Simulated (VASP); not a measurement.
# LaH (Fm-3m) in VASP: further runs

Runs on LaH. Level: PBE. Tasks: single point, relaxation of cell and atoms.

Program: VASP 6.6.1. These are calculated values, not measurements. Logs are shortened: lines on timing, memory, paths and dates and some standing lists are left out, and cuts for length are marked.

**1. The cell of the first run**

Symmetry: Fm-3m, No. 225, cubic system. The conventional cell has a = 5.262 Å, b = 5.262 Å, c = 5.262 Å, α = 90.00°, β = 90.00°, γ = 90.00°. Within 3.5 Å of La (site symmetry m-3m) lie 6 H at 2.63 Å. H (site symmetry m-3m) has 6 La at 2.63 Å within 3.5 Å.

**2. Single point, PBE**

INCAR reads:

```
SYSTEM = LaH
PREC = Accurate
ENCUT = 520
EDIFF = 1E-6
ISMEAR = 0
SIGMA = 0.1
LREAL = .False.
LASPH = .True.
NELM = 80
ALGO = Normal
ISIF = 2
LWAVE = .False.
LCHARG = .True.
GGA = PE
LELF = .True.
LVHAR = .True.
NBANDS = 13
```

KPOINTS reads:

```
regular mesh
0
Gamma
  16 16 16
  0 0 0
```

POSCAR reads:

```
LaH
1.0
    0.0000000000      2.6312168763      2.6312168763
    2.6312168763      0.0000000000      2.6312168763
    2.6312168763      2.6312168763      0.0000000000
La H
1 1
Direct
    0.0000000000      0.0000000000      0.0000000000
    0.5000000000      0.5000000000      0.5000000000
```

Potentials or basis: VASP PAW PBE potentials, release 64 (La, H).

On the command line:

```bash
$ cat potpaw_PBE.64/La/POTCAR potpaw_PBE.64/H/POTCAR > POTCAR
$ mpirun -np 1 vasp_std > vasp.out
```

OUTCAR:

```text
SYSTEM = LaH
   PREC = Accurate
   ENCUT = 520
   EDIFF = 1E-6
   ISMEAR = 0
   LREAL = .False.
   LASPH = .True.
   NELM = 80
   ISIF = 2
   GGA = PE

 ion  position               nearest neighbor table
   1  0.000  0.000  0.000-
   2  0.500  0.500  0.500-

  LATTYP: Found a face centered cubic cell.
 ALAT       =     5.2624337526

  Lattice vectors:

 A1 = (   0.0000000000,   2.6312168763,   2.6312168763)
 A2 = (   2.6312168763,   0.0000000000,   2.6312168763)
 A3 = (   2.6312168763,   2.6312168763,   0.0000000000)

Analysis of symmetry for initial positions (statically):
=====================================================================
 Subroutine PRICEL returns:
 Original cell was already a primitive cell.

 Routine SETGRP: Setting up the symmetry group for a
 face centered cubic supercell.

 Subroutine GETGRP returns: Found 48 space group operations
 (whereof 48 operations were pure point group operations)
 out of a pool of 48 trial point group operations.

The static configuration has the point symmetry O_h .

Analysis of symmetry for dynamics (positions and initial velocities):
=====================================================================
 Subroutine PRICEL returns:
 Original cell was already a primitive cell.

 Routine SETGRP: Setting up the symmetry group for a
 face centered cubic supercell.

 Subroutine GETGRP returns: Found 48 space group operations
 (whereof 48 operations were pure point group operations)
 out of a pool of 48 trial point group operations.

The dynamic configuration has the point symmetry O_h .

 Subroutine INISYM returns: Found 48 space group operations
 (whereof 48 operations are pure point group operations),
 and found     1 'primitive' translations

----------------------------------------------------------------------------------------

                                     Primitive cell

  volume of cell :      36.4334

  direct lattice vectors                    reciprocal lattice vectors
     0.000000000  2.631216876  2.631216876    -0.190026145  0.190026145  0.190026145
     2.631216876  0.000000000  2.631216876     0.190026145 -0.190026145  0.190026145
     2.631216876  2.631216876  0.000000000     0.190026145  0.190026145 -0.190026145

  length of vectors
     3.721102592  3.721102592  3.721102592     0.329134938  0.329134938  0.329134938

  position of ions in fractional coordinates (direct lattice)
     0.000000000  0.000000000  0.000000000
     0.500000000  0.500000000  0.500000000

  ion indices of the primitive-cell ions
   primitive index   ion index
                 1           1
                 2           2

----------------------------------------------------------------------------------------

 KPOINTS: regular mesh

Automatic generation of k-mesh.
 Grid dimensions read from file:
 generate k-points for:   16   16   16

 Generating k-lattice:

  Cartesian coordinates                     Fractional coordinates (reciprocal lattice)
    -0.011876634  0.011876634  0.011876634     0.062500000  0.000000000  0.000000000
     0.011876634 -0.011876634  0.011876634     0.000000000  0.062500000  0.000000000
     0.011876634  0.011876634 -0.011876634     0.000000000  0.000000000  0.062500000

  Length of vectors
     0.020570934  0.020570934  0.020570934

  Shift w.r.t. Gamma in fractional coordinates (k-lattice)
     0.000000000  0.000000000  0.000000000

 Subroutine IBZKPT returns following result:
 ===========================================

 Found    145 irreducible k-points:

 Following reciprocal coordinates:
            Coordinates               Weight
  0.000000  0.000000  0.000000      1.000000
  0.062500  0.000000  0.000000      8.000000
  0.125000  0.000000  0.000000      8.000000
  0.187500  0.000000  0.000000      8.000000
  0.250000  0.000000  0.000000      8.000000
  0.312500  0.000000  0.000000      8.000000
[... 16 lines left out ...]
 -0.125000  0.062500  0.000000     24.000000
 -0.062500  0.062500  0.000000     12.000000
 [... further k-points ...]
   k-points           NKPTS =    145   k-points in BZ     NKDIM =    145   number of bands    NBANDS=     13
   number of dos      NEDOS =    301   number of ions     NIONS =      2
   total plane-waves  NPLWV =  21952
   dimension x,y,z NGX =    28 NGY =   28 NGZ =   28
   dimension x,y,z NGXF=    56 NGYF=   56 NGZF=   56
   ions per type =               1   1
   NGX,Y,Z   is equivalent  to a cutoff of  12.51, 12.51, 12.51 a.u.
   NGXF,Y,Z  is equivalent  to a cutoff of  25.02, 25.02, 25.02 a.u.
 SYSTEM =  LaH
   PREC   = accura    normal or accurate (medium, high low for compatibility)
   ISTART =      0    job   : 0-new  1-cont  2-samecut
   ICHARG =      2    charge: 1-file 2-atom 10-const
   ISPIN  =      1    spin polarized calculation?
   LNONCOLLINEAR =      F non collinear calculations
   LSORBIT =      F    spin-orbit coupling
   LASPH  =      T    aspherical Exc in radial PAW
   ENCUT  =  520.0 eV  38.22 Ry    6.18 a.u.   6.92  6.92  6.92*2*pi/ulx,y,z
   NELM   =     80;   NELMIN=  2; NELMDL= -5     # of ELM steps
   EDIFF  = 0.1E-05   stopping-criterion for ELM
   LREAL  =      F    real-space projection
   EDIFFG = 0.1E-04   stopping-criterion for IOM
   NSW    =      0    number of steps for IOM
   IBRION =     -1    ionic relax: 0-MD 1-quasi-New 2-CG
   NFREE  =      0    steps in history (QN), initial steepest desc. (CG)
   ISIF   =      2    stress and relaxation
   ISYM   =      2    0-nonsym 1-usesym 2-fastsym
   POTIM  = 0.5000    time-step for ionic-motion
   TEBEG  =    0.0;   TEEND  =   0.0 temperature during run
   PSTRESS=    0.0 pullay stress
   NELECT =      12.0000    total number of electrons
   NUPDOWN=      -1.0000    fix difference up-down
   EMIN   =  10.00;   EMAX   =-10.00  energy-range for DOS
   EFERMI =   0.00;   METHOD = LEGACY
   ISMEAR =     0;   SIGMA  =   0.10  broadening in eV -4-tet -1-fermi 0-gaus
   EFERMI_NEDOS =   21; number of points for ismear=-14 and -15
   IALGO  =     38    algorithm
   IMIX   =      4    mixing-type and parameters
     AMIX     =   0.40;   BMIX     =  1.00
     AMIX_MAG =   1.60;   BMIX_MAG =  1.00
  volume/ion in A,a.u.               =      18.22       122.93
  Fermi-wavevector in a.u.,A,eV,Ry     =   1.130582  2.136490 17.391169  1.278215
  Thomas-Fermi vector in A             =   2.267278
   LORBIT       =      0    0 simple, 1 ext, 2 COOP (PROOUT), +10 PAW based schemes
   GGA     = PE    functional components
   LHFCALC =     F    Hartree Fock is set to
   AEXX    =    0.0000 exact exchange contribution
   IVDW    =     0    specifies the selected vdW correction
   LEPSILON=     F    determine dielectric tensor
   LRPA    =     F    only Hartree local field effects (RPA)
 non-spin polarized calculation
 Gauss-broadening in eV      SIGMA  =   0.10
  energy-cutoff  :      520.00
  volume of cell :       36.43
 maximum number of plane-waves:       995
   NGX = 13   NGY = 13   NGZ = 13

 number of electron      11.9999998 magnetization

 Free energy of the ion-electron system (eV)
  ---------------------------------------------------
  ext. energy  EPLUGINS =         0.00000000
  ---------------------------------------------------
  free energy    TOTEN  =        -9.13552315 eV

  energy without entropy =       -9.13095174  energy(sigma->0) =       -9.13323744

 E-fermi :   8.6496     XC(G=0): -10.0525

 val. band max:        8.6438762753   @ k =   0.1875   0.0000   0.0000
 cond. band min:       8.6584846166   @ k =  -0.1875   0.1875   0.0625
 fundamental gap:      0.0146083414
 Fermi energy:         8.6496001076

 k-point     1 :       0.0000    0.0000    0.0000
  band No.  band energies     occupation
      1     -24.3376      2.00000
      2      -7.2901      2.00000
      3      -7.2901      2.00000
      4      -7.2901      2.00000
      5       2.5038      2.00000
      6       9.8524      0.00000
      7       9.8951      0.00000
      8       9.8951      0.00000
      9       9.8951      0.00000
     10      10.2798      0.00000
     11      10.2798      0.00000
     12      10.2798      0.00000
     13      11.0100      0.00000

 k-point     2 :       0.0625    0.0000    0.0000
  band No.  band energies     occupation
      1     -24.3295      2.00000
      2      -7.3616      2.00000
      3      -7.2973      2.00000
      4      -7.2973      2.00000
      5       2.6094      2.00000
      6       9.4912      0.00000
      7       9.9127      0.00000
      8       9.9127      0.00000
      9      10.1448      0.00000
     10      10.2773      0.00000
     11      10.2773      0.00000
     12      10.2980      0.00000
     13      11.0111      0.00000

 k-point     3 :       0.1250    0.0000    0.0000
  band No.  band energies     occupation
      1     -24.3062      2.00000
      2      -7.5589      2.00000
      3      -7.3179      2.00000
      4      -7.3179      2.00000
      5       2.9048      2.00000
      6       9.0848      0.00000
      7       9.9384      0.00000
      8       9.9384      0.00000
      9      10.0456      0.00000
     10      10.2779      0.00000
     11      10.2779      0.00000
     12      10.5344      0.00000
     13      11.0130      0.00000

 k-point     4 :       0.1875    0.0000    0.0000
  band No.  band energies     occupation
      1     -24.2710      2.00000
      2      -7.8389      2.00000
      3      -7.3484      2.00000
      4      -7.3484      2.00000
      5       3.3353      2.00000
      6       8.6439      1.06452
      7       9.8969      0.00000
      8       9.9122      0.00000
      9       9.9122      0.00000
     10      10.2991      0.00000
     11      10.2991      0.00000
     12      10.7271      0.00000
     13      11.0167      0.00000

 k-point     5 :       0.2500    0.0000    0.0000
  band No.  band energies     occupation
      1     -24.2289      2.00000
      2      -8.1493      2.00000
      3      -7.3839      2.00000
      4      -7.3839      2.00000
      5       3.8331      2.00000
      6       8.1534      2.00000
      7       9.8125      0.00000
      8       9.8125      0.00000
      9       9.8295      0.00000
     10      10.3354      0.00000
     11      10.3354      0.00000
     12      10.8472      0.00000
     13      11.0165      0.00000
[... 257 lines left out ...]
 k-point    22 :      -0.1875    0.0625    0.0000
  band No.  band energies     occupation
      1     -24.2515      2.00000
      2      -7.9538      2.00000
      3      -7.4217      2.00000
      4      -7.3415      2.00000
      5       3.5501      2.00000
      6       8.4921      1.97409
      7       9.4561      0.00000
      8       9.9049      0.00000
      9      10.2061      0.00000
     10      10.2125      0.00000
     11      10.3994      0.00000
     12      10.7729      0.00000
     13      10.9652      0.00000

 k-point    23 :      -0.1250    0.0625    0.0000
  band No.  band energies     occupation
      1     -24.2890      2.00000
      2      -7.6729      2.00000
      3      -7.3777      2.00000
      4      -7.3136      2.00000
      5       3.1092      2.00000
      6       8.9072      0.00027
      7       9.6402      0.00000
      8       9.9658      0.00000
      9      10.1853      0.00000
     10      10.2336      0.00000
     11      10.3519      0.00000
     12      10.6220      0.00000
     13      10.9772      0.00000

 k-point    24 :      -0.0625    0.0625    0.0000
  band No.  band energies     occupation
      1     -24.3163      2.00000
      2      -7.4608      2.00000
      3      -7.3339      2.00000
      4      -7.2980      2.00000
      5       2.7759      2.00000
      6       9.2462      0.00000
      7       9.8441      0.00000
      8       9.9370      0.00000
      9      10.2268      0.00000
     10      10.2462      0.00000
     11      10.2605      0.00000
     12      10.4359      0.00000
     13      10.9978      0.00000

 [... further k-points ...]

------------------------ aborting loop because EDIFF is reached ----------------------------------------

  FORCE on cell =-STRESS in cart. coord.  units (eV):
  Direction    XX          YY          ZZ          XY          YZ          ZX
  --------------------------------------------------------------------------------------
  -------------------------------------------------------------------------------------
  Total       -0.0159391     -0.0159391     -0.0159391      0.0000000      0.0000000     -0.0000000
  in kB       -0.7009310     -0.7009310     -0.7009310      0.0000000      0.0000000     -0.0000000
  external PRESSURE =      -0.7009310 kB  Pullay stress =       0.0000000 kB

 VOLUME and BASIS-vectors are now :
 -----------------------------------------------------------------------------
  energy-cutoff  :      520.00
  volume of cell :       36.43
      direct lattice vectors                 reciprocal lattice vectors
     0.000000000  2.631216876  2.631216876    -0.190026145  0.190026145  0.190026145
     2.631216876  0.000000000  2.631216876     0.190026145 -0.190026145  0.190026145
     2.631216876  2.631216876  0.000000000     0.190026145  0.190026145 -0.190026145

 POSITION                                       TOTAL-FORCE (eV/Angst)
 -----------------------------------------------------------------------------------
      0.00000      0.00000      0.00000         0.000000     -0.000000     -0.000000
      2.63122      2.63122      2.63122        -0.000000      0.000000      0.000000
 -----------------------------------------------------------------------------------
    total drift:                               -0.000000      0.000000      0.000000

  FREE ENERGIE OF THE ION-ELECTRON SYSTEM (eV)
  ---------------------------------------------------
  free  energy   TOTEN  =        -9.1355231511 eV

  energy  without entropy=       -9.1309517354  energy(sigma->0) =       -9.13323744
```

Wall time 34 s (1 thread of Intel Xeon 6975P-C (Granite Rapids), shared host); peak memory 0.23 GiB.

What came out:

* Free energy: -9.1355 eV
* Pressure: -0.1 GPa
* Band gap on the k mesh: zero (bands 6 and 7 overlap by 1.53 eV)

Caveat: spin-orbit coupling is left out, which moves the levels of the heavy elements.

**3. Single point, PBE**

INCAR reads:

```
SYSTEM = LaH
ALGO = Normal
EDIFF = 1E-6
ENCUT = 520
GGA = PE
ISIF = 2
ISMEAR = 0
LASPH = .TRUE.
LCHARG = .FALSE.
LREAL = .FALSE.
LWAVE = .FALSE.
NBANDS = 34
NELM = 100
PREC = Accurate
SIGMA = 0.2
```

KPOINTS reads:

```
k-points
0
G
  6 4 4
  0 0 0
```

POSCAR reads:

```
LaH
1.0
   -2.6323522769      0.0000000000     -2.6323522769
   -2.6323522769     -5.2647045538      2.6323522769
   -2.6323522769      5.2647045538      2.6323522769
La H
4 4
Direct
    0.5000000000      0.5000000000      1.0000000000
    1.0000000000      0.0000000000      0.0000000000
    0.0000000000      0.5000000000      0.5000000000
    0.5000000000      1.0000000000      0.5000000000
    0.0000000000      0.7500000000      0.2500000000
    0.5000000000      0.2500000000      0.2500000000
    0.5000000000      0.7500000000      0.7500000000
    0.0000000000      0.2500000000      0.7500000000
```

Potentials or basis: VASP PAW PBE potentials, release 64 (La, H).

On the command line:

```bash
$ cat potpaw_PBE.64/La/POTCAR potpaw_PBE.64/H/POTCAR > POTCAR
$ mpirun -np 1 vasp_std > vasp.out
```

Wall time 92 s (1 thread of Intel Xeon 6975P-C (Granite Rapids), shared host); peak memory 0.31 GiB.

Results (log left out):

```yaml
Free_energy: -36.5458 eV
Pressure: 0.0 GPa
Band_gap_on_the_k_mesh: zero (bands 24 and 25 overlap by 0.80 eV)
```

Levels at points of the mesh, in eV from the Fermi level:
```
           k point  band 21  band 22  band 23  band 24  band 25  band 26  band 27  band 28
(0.00, 0.00, 0.00)    -2.15    -2.15    -1.68     0.77     0.77     0.77     0.77     1.22
(0.50, 0.00, 0.00)    -0.78    -0.78     0.04     0.04     0.18     0.18     0.19     0.19
(0.00, 0.50, 0.00)    -0.93    -0.93    -0.49    -0.49     0.71     0.71     1.17     1.17
(0.50, 0.50, 0.00)    -0.94    -0.94    -0.94    -0.94     0.71     0.71     0.71     0.71
(0.00, 0.50, 0.50)    -0.78    -0.78    -0.74    -0.74     0.04     0.04     0.62     0.62
(0.50, 0.50, 0.50)    -2.15    -2.15    -1.68    -1.68     0.77     0.77     0.77     0.77
```

Caveat: spin-orbit coupling is left out, which moves the levels of the heavy elements.

[end of part 1 of 2]

The gap in the log of VASP goes by the Fermi energy; the results here count the filled bands.